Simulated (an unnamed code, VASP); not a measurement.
## Li2Ag3 in VASP and in the unnamed code

Contents of INCAR:

```
PREC = Accurate ; ENCUT = 600
EDIFF = 1E-6 ; ISMEAR = 0
SIGMA = 0.1 ; LREAL = False
LASPH = True ; NELM = 60
ALGO = Normal ; ISIF = 3
LWAVE = False ; LCHARG = False
GGA = PE ; IBRION = 2
NSW = 90 ; EDIFFG = -0.04
```

KPOINTS

```
regular mesh
0
Gamma
  6 6 6
```

The input POSCAR:

```
Li2Ag3
1.0
    3.6740751100      0.0000000000      0.0000000000
    0.0000000000      3.6740751100      0.0000000000
    0.0000000000      0.0000000000      3.6740751100
Li Ag
2 3
Direct
    0.0000000000      0.0000000000      0.0000000000
    0.5000000000      0.5000000000      0.5000000000
    0.5000000000      0.0000000000      0.0000000000
    0.0000000000      0.5000000000      0.0000000000
    0.0000000000      0.0000000000      0.5000000000
```

Input for the unnamed code:

```yaml
crystal:
  lattice:
    - [3.67407511, 0.0, 0.0]
    - [0.0, 3.67407511, 0.0]
    - [0.0, 0.0, 3.67407511]
  atoms:
    - { symbol: Li, position: [0.0, 0.0, 0.0] }
    - { symbol: Li, position: [0.5, 0.5, 0.5] }
    - { symbol: Ag, position: [0.5, 0.0, 0.0] }
    - { symbol: Ag, position: [0.0, 0.5, 0.0] }
    - { symbol: Ag, position: [0.0, 0.0, 0.5] }
basis:
  ecutwfc: 420
kpoints:
  mp_grid: { grid: [6, 6, 6] }
hamiltonian:
  xc: pbe
scf:
  occupations: { method: gaussian, width: 0.1 }
  lower_state_search: "off"
output:
  forces: true
  stress: true
  eigenvalues: true
relax:
  adjacent_minimum: "off"
  f_tol: 0.04
  max_steps: 70
  cell: { stress_tol: 0.4 }
```

Alike in both runs: task relaxation of cell and atoms; functional PBE; k mesh 6 × 6 × 6; occupations gaussian, width 0.1 eV; no spin polarisation.

|  | VASP | unnamed code |
| --- | --- | --- |
| version | VASP 6.6.1 | unnamed code |
| potentials or method | VASP PAW PBE potentials, release 64 (Li_sv, Ag), cutoff 600 eV | scalar-relativistic, plane waves, PAW |
| valence electrons in the cell | 39 | 63 |

VASP gave:

- gap on the k mesh at the Fermi level, each at its own relaxed structure (eV): none
- relaxed volume (Å³/atom): 18.61
- relaxed cell length with the largest relative difference (Å): 4.531

Estimate the unnamed code's values.

gap on the k mesh at the Fermi level, each at its own relaxed structure (eV): none; relaxed volume (Å³/atom): 19.54; relaxed cell length with the largest relative difference (Å): 4.606.

A gap of «none» marks a metal or a gap that the smearing closes. VASP's potentials hold 39 valence electrons a cell and the unnamed code's 63, so a difference there can come from the potentials and not from the codes.

Noted on VASP's run: the cutoff is short for stress, so the pressure is rough; the volume moved by over 15 %.

Time and hardware:

|  | VASP | unnamed code |
| --- | --- | --- |
| wall time | not given | 23 s |
| run on | 1 core | 1 thread |
| processor | AMD EPYC 7R43 (Zen 3) | Intel Xeon Platinum 8375C (Ice Lake) |
| launch command | `mpirun -np 1 vasp_std > vasp.out` | `dft run input.yaml --threads 1 --pin off --max-ram 2048MiB --backend cpu --events-out ev --progress --plain --runs-dir out` |

Each time is that of a single run on a host shared with other jobs, which can slow it. The unnamed code's time covers its whole relaxation, of 11 steps. The unnamed code was a development build.
